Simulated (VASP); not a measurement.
Wanted: the native input for a VASP 6.6.1 run.

```yaml
Task: single point
Functional: PBEsol
Potentials_or_basis: VASP PAW PBE potentials, release 64 (I)
Cutoff: 520 eV
k_mesh: 7 × 7 × 11
Occupations: fermi-dirac, width 0.05 eV
Spin: non-collinear spin, zero start, spin-orbit coupling
Starting_moments: "[[0.0, 0.0, 0.0]] μB"
Dipole_correction: no
Further_INCAR_settings: ALGO = Normal; EDIFF = 1e-07; NBANDS = 18
```

The structure of I lies in POSCAR:

```
I
1.0
    2.5383465792     -3.7066249365      0.0000000000
    2.5383465792      3.7066249365      0.0000000000
   -1.6208748370      0.0000000000      2.3810977968
I
1
Direct
    0.5000000000      0.5000000000      0.5000000000
```

One way to write it, as run:

INCAR

```
PREC     = Accurate       # precision mode
ENCUT    = 520            # plane-wave cutoff, eV
EDIFF    = 1E-7           # SCF threshold, eV
ISMEAR   = -1             # smearing method
SIGMA    = 0.05           # smearing width, eV
LREAL    = F              # projectors in reciprocal space
LASPH    = T              # aspherical terms in the spheres
NELM     = 150            # most SCF steps
ALGO     = Normal         # electronic algorithm
ISIF     = 2              # what is computed and relaxed
LWAVE    = F              # write WAVECAR
LCHARG   = F              # write CHGCAR
MAGMOM   = 0 0 0          # initial moments
LORBIT   = 11             # projections on sites
LSORBIT  = T              # spin-orbit coupling
GGA_COMPAT= F            
LORBMOM  = T            
GGA      = PS             # functional
NBANDS   = 18             # bands
```

KPOINTS

```
Automatic mesh
0
Gamma
  7 7 11
```

Potentials or basis: VASP PAW PBE potentials, release 64 (I).

Run with:

```console
$ cat potpaw_PBE.64/I/POTCAR > POTCAR
$ mpirun -np 1 vasp_ncl > vasp.out
```

It gave:

The pressure is 0.1 GPa and the net moment is 0.00 μB per cell. The valence electrons inside the program's atomic spheres are I 4.20.

Caveat: the PAW data sets were made with another functional, which shifts forces and pressure a little.

Wall time 2.1 min on 1 thread of Intel(R) Xeon(R) 6975P-C (Granite Rapids) (shared host), peak memory 0.41 GiB.
